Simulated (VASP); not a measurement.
Write the native input for VASP 6.6.1 that does the following.

| Quantity | Value |
| --- | --- |
| Task | single point |
| Functional | PBE |
| Potentials or basis | VASP PAW PBE potentials, release 64 (Be, Se) |
| Cutoff | 600 eV |
| k mesh | 4 × 4 × 3 |
| Occupations | gaussian, width 0.2 eV |
| Spin | no spin polarisation |
| Dipole correction | no |
| Further INCAR settings | ALGO = Normal; EDIFF = 1e-06; NBANDS = 19 |

The structure of Be2Se3 lies in POSCAR:

```
Be2Se3
1.0
    5.7734976977     -0.0000000033      0.0000000000
   -2.8867488460      4.9999956766      0.0000000000
    0.0000000000      0.0000000000      4.0326439126
Be Se
2 3
Direct
    0.0000000000      0.0000000000      0.5000000000
    0.0000000000      0.0000000000      0.0000000000
    0.6422089141      0.0000000000      0.0000000000
    0.0000000000      0.6422089141      0.0000000000
    0.3577910859      0.3577910859      0.0000000000
```

The cell was generated, and may not be a known phase.

These files were run (other wordings do the same):

INCAR

```
SYSTEM = Be2Se3
ALGO = Normal
EDIFF = 1E-6
ENCUT = 600
GGA = PE
GGA_COMPAT = .False.
ISIF = 2
ISMEAR = 0
LASPH = .True.
LCHARG = .False.
LREAL = .False.
LWAVE = .False.
NBANDS = 19
NELM = 120
PREC = Accurate
SIGMA = 0.2
```

KPOINTS

```
k-points
0
Gamma
  4 4 3
  0 0 0
```

Potentials or basis: VASP PAW PBE potentials, release 64 (Be, Se).

Launch:

```bash
$ cat potpaw_PBE.64/Be/POTCAR potpaw_PBE.64/Se/POTCAR > POTCAR
$ mpirun -np 1 vasp_std > vasp.out
```

It gave:

| Quantity | Value |
| --- | --- |
| Pressure | -0.3 GPa |
| Largest force | 0.053 eV/Å |
| Band gap on the k mesh | zero (bands 11 and 12 overlap by 1.04 eV) |

Caveat: the k points lie up to 0.52 Å⁻¹ apart, too coarse for converged energies and pressures of a metal.

It took 44 s on 1 thread of Intel Xeon 8481C, with other jobs on the host, peak memory 0.24 GiB.
